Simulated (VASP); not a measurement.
In2Sb, 6 atoms in the cell. It takes space group P6_3/mmc (No. 194, hexagonal). The conventional cell has a = 5.415 Å, b = 5.415 Å, c = 6.447 Å, α = 90.00°, β = 90.00°, γ = 120.00°. Within 4.1 Å of In (site symmetry -6m2) lie 5 Sb at 3.13 to 3.22 Å and 6 In at 3.52 Å. Within 4.2 Å of In (site symmetry -3m) lie 8 In at 3.22 to 3.52 Å and 6 Sb at 3.52 Å. Within 4.1 Å of Sb (site symmetry -6m2) lie 11 In at 3.13 to 3.52 Å. 

* Program: VASP 6.6.1
* Task: single point
* Functional: r2SCAN
* Potentials or basis: VASP PAW PBE potentials, release 64 (In_d, Sb)
* Cutoff: 520 eV
* k mesh: 12 × 12 × 8
* Occupations: gaussian, width 0.15 eV
* Spin: no spin polarisation
* Dipole correction: no
* Further INCAR settings: ALGO = Normal; EDIFF = 1e-07; NBANDS = 40

Potentials or basis: VASP PAW PBE potentials, release 64 (In_d, Sb).

The run is started by

```sh
$ cat potpaw_PBE.64/In_d/POTCAR potpaw_PBE.64/Sb/POTCAR > POTCAR
$ cp INCAR.step1 INCAR
$ mpirun -np 1 vasp_std > vasp.out
$ cp INCAR.step2 INCAR
$ mpirun -np 1 vasp_std > vasp.out
```

Hardware: 1 thread of Oxide Virtual Turin-like Processor (shared host).

Question: How long does it take, and how much memory?

Answer: Run time: 82 min on 1 thread of Oxide Virtual Turin-like Processor, with other jobs on the host, peak memory 0.6 GiB. Counts: k points 95.
